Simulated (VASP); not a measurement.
A run of VASP 6.6.1 is set up as follows.

The input POSCAR:

```
BP
1.0
   -0.0652140721      2.2683155501      2.2683155501
    2.2683155501     -0.0652140721      2.2683155501
    2.2031014781      2.2031014781      0.0000000000
B P
1 1
Direct
   -0.0022320362     -0.0022320362      0.0022320362
    0.2522320362      0.2522320362      0.2477679638
```

File INCAR.step1:

```
  ALGO = Normal
  EDIFF = 1E-5
  ENCUT = 520
  GGA = PE
  ISIF = 2
  ISMEAR = 0
  LASPH = True
  LCHARG = False
  LREAL = False
  LWAVE = True
  NBANDS = 11
  NELM = 80
  PREC = Accurate
  SIGMA = 0.01
```

The input INCAR.step2:

```
  ALGO = Normal
  EDIFF = 1E-7
  ENCUT = 520
  GGA = PE
  HFSCREEN = 0.2079
  ISIF = 2
  ISMEAR = 0
  ISTART = 1
  LASPH = True
  LCHARG = False
  LHFCALC = True
  LREAL = False
  LWAVE = False
  NBANDS = 11
  NELM = 80
  PREC = Accurate
  PRECFOCK = Normal
  SIGMA = 0.01
```

Contents of KPOINTS:

```
k-points
0
Gamma
  6 6 6
```

Potentials or basis: VASP PAW PBE potentials, release 64 (B, P).

Run with:

```sh
$ cat potpaw_PBE.64/B/POTCAR potpaw_PBE.64/P/POTCAR > POTCAR
$ cp INCAR.step1 INCAR
$ mpirun -np 1 vasp_std > vasp.out
$ cp INCAR.step2 INCAR
$ mpirun -np 1 vasp_std > vasp.out
```

Problem. What does it give for the largest force?

Solution. 0.008 eV/Å.

Problem. Estimate the band gap on the k mesh.

Solution. 1.34 eV, indirect (least direct gap 3.58 eV).

Problem. Estimate the pressure.

Solution. -1.5 GPa.

Forces on the atoms (eV/Å):
```
B    0.000  0.000 -0.008
P    0.000  0.000  0.008
```

Caveat: the cell differs from its parent crystal (shear xy strain -5.8%); the PAW data sets were made with another functional, which shifts forces and pressure a little. A k mesh can miss the band edges.

Time and hardware: the HSE06 single point behind this (2 atoms in its input) took 24 min of wall time on one MPI rank of AMD EPYC 7R13 (Zen 3). The host was shared, so the time is rough.
